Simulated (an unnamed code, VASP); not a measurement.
**Two plane-wave programs on HgTe**

INCAR

```
  ALGO = Fast
  EDIFF = 1E-6
  ENCUT = 520
  GGA = PE
  ISIF = 2
  ISMEAR = 0
  LASPH = True
  LCHARG = False
  LREAL = False
  LWAVE = False
  NBANDS = 16
  NELM = 100
  PREC = Accurate
  SIGMA = 0.15
```

Contents of KPOINTS:

```
k-points
0
Gamma
  16 16 16
```

The input POSCAR:

```
HgTe
1.0
    0.0000000000      3.3247980766      3.1585581728
    3.3247980766      0.0000000000      3.1585581728
    3.3247980766      3.3247980766      0.0000000000
Hg Te
1 1
Direct
    0.0000000000      0.0000000000      0.0000000000
    0.7500000000      0.7500000000      0.7500000000
```

Input for the unnamed code:

```yaml
crystal:
  lattice:
    - [0.0, 3.3247980766, 3.1585581728]
    - [3.3247980766, 0.0, 3.1585581728]
    - [3.3247980766, 3.3247980766, 0.0]
  atoms:
    - { symbol: Hg, position: [0.0, 0.0, 0.0] }
    - { symbol: Te, position: [0.75, 0.75, 0.75] }
basis:
  ecutwfc: 420
kpoints:
  mp_grid: { grid: [16, 16, 16] }
hamiltonian:
  xc: pbe
scf:
  occupations: { method: gaussian, width: 0.15 }
output:
  forces: true
  stress: true
  eigenvalues: true
```

Change from the starting cell: strain +0.000 along x and y, -0.050 along z, atoms carried along.

Alike in both runs: task single point; functional PBE; k mesh 16 × 16 × 16; occupations gaussian, width 0.15 eV; no spin polarisation.

|  | VASP | unnamed code |
| --- | --- | --- |
| version | VASP 6.6.1 | unnamed code |
| potentials or method | VASP PAW PBE potentials, release 64 (Hg, Te) | scalar-relativistic, plane waves, PAW |
| plane-wave cutoff (eV) | 520 | 420 |
| valence electrons in the cell | 18 | 36 |

|  | VASP | unnamed code | unnamed code less VASP |
| --- | --- | --- | --- |
| gap on the k mesh at the Fermi level (eV) | none | none | - |
| pressure (GPa) | 2.0 | 2.0 | -0.05 |
| traceless stress, the component that is largest in VASP (GPa) | 0.42 | 0.42 | 0.000 |

A gap of «none» marks a metal or a gap that the smearing closes. VASP's potentials hold 18 valence electrons a cell and the unnamed code's 36, so a difference there can come from the potentials and not from the codes.

Neither program's run includes spin-orbit coupling.

How long it took:

- unnamed code: 5.6 s of wall time on 2 threads of an AMD EPYC 9R45 (Zen 5), started by `dft run input.yaml --threads 2 --pin off --max-ram 5120MiB --backend cpu --events-out ev --progress --plain --runs-dir out`.

Each run was timed once on a shared host, so it is rough. A run may also have computed things that aren't shown. The unnamed code was a development build. These times show the scale of the cost.
